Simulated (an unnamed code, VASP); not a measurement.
**Two plane-wave programs on Si4O7**

```
CELL_PARAMETERS angstrom
0.00000 4.15486 -2.66143
0.00000 -4.15486 -2.66143
-4.15486 0.00000 2.66143
ATOMIC_POSITIONS crystal
Si 0.25000 0.75000 0.50000
Si 0.75000 0.25000 0.50000
Si 0.00000 0.00000 0.00000
Si 0.50000 0.50000 0.00000
O 0.00000 0.30556 0.30556
O 0.55556 0.75000 0.80556
O 0.05556 0.25000 0.80556
O 0.00000 0.69444 0.69444
O 0.45745 0.09722 0.55467
O 0.94444 0.75000 0.19444
O 0.44444 0.25000 0.19444
```

Change from the starting cell: O vacancy; atom 9 moved 0.250 of the way to it and -0.250 Å across, host rigid.

Alike in both runs: task single point; functional LDA; k mesh 6 × 6 × 6; occupations gaussian, width 0.05 eV; no spin polarisation.

|  | VASP | unnamed code |
| --- | --- | --- |
| version | VASP 6.6.1 | unnamed code |
| potentials or method | VASP PAW LDA potentials, release 64 (Si, O), cutoff 520 eV | scalar-relativistic, plane waves, PAW |
| valence electrons in the cell | 58 | 58 |

```csv
,VASP,unnamed code,unnamed code less VASP
gap on the k mesh at the Fermi level (eV),1.14,1.13,-0.007
least direct gap on the mesh (eV),1.66,1.65,-0.008
pressure (GPa),19.2,18.3,-0.86
"traceless stress, the component that is largest in VASP (GPa)",21.30,20.60,-0.706
rms of the force components (eV/Å),3.123,3.127,+0.0041
```

LDA's correlation is that of Perdew and Zunger in VASP and of Perdew and Wang (1992) in the unnamed code. Atom by atom the forces differ by 0.020 eV/Å (rms over components).

Run times:

- unnamed code: 10 s of wall time on 4 threads of an Arm Neoverse V1, started by `dft run input.yaml --threads 4 --pin off --max-ram 8192MiB --backend cpu --events-out ev --progress --plain --runs-dir out`.

Each run was timed once on a shared host, so it is rough. A time includes anything else that the run computed. The unnamed code was a development build. These times show the scale of the cost.
